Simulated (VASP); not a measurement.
Al, 9 atoms in the cell. The cell holds a slab with vacuum, 9 atoms: a = 4.917 Å, b = 4.917 Å, c = 21.836 Å, α = 90.00°, β = 90.00°, γ = 120.00°. 

| Quantity | Value |
| --- | --- |
| Program | VASP 6.6.1 |
| Task | single point |
| Functional | PBEsol |
| Potentials or basis | VASP PAW PBE potentials, release 64 (Al) |
| Cutoff | 400 eV |
| k mesh | 9 × 9 × 1 |
| Occupations | methfessel-paxton, width 0.1 eV |
| Spin | no spin polarisation |
| Dipole correction | yes |
| Further INCAR settings | ALGO = Normal; EDIFF = 1e-06; NBANDS = 24; NELMDL = -8 |

Potentials or basis: VASP PAW PBE potentials, release 64 (Al).

Launch:

```bash
$ cat potpaw_PBE.64/Al/POTCAR > POTCAR
$ mpirun -np 1 vasp_std > vasp.out
```

Hardware: 1 thread of Intel Xeon 8481C (shared host).

Question: How long does it take, and how much memory?

Answer: Wall time 2.4 min on 1 thread of Intel Xeon 8481C, with other jobs on the host, peak memory 0.4 GiB. Counts: scf iterations 27, k points 12.
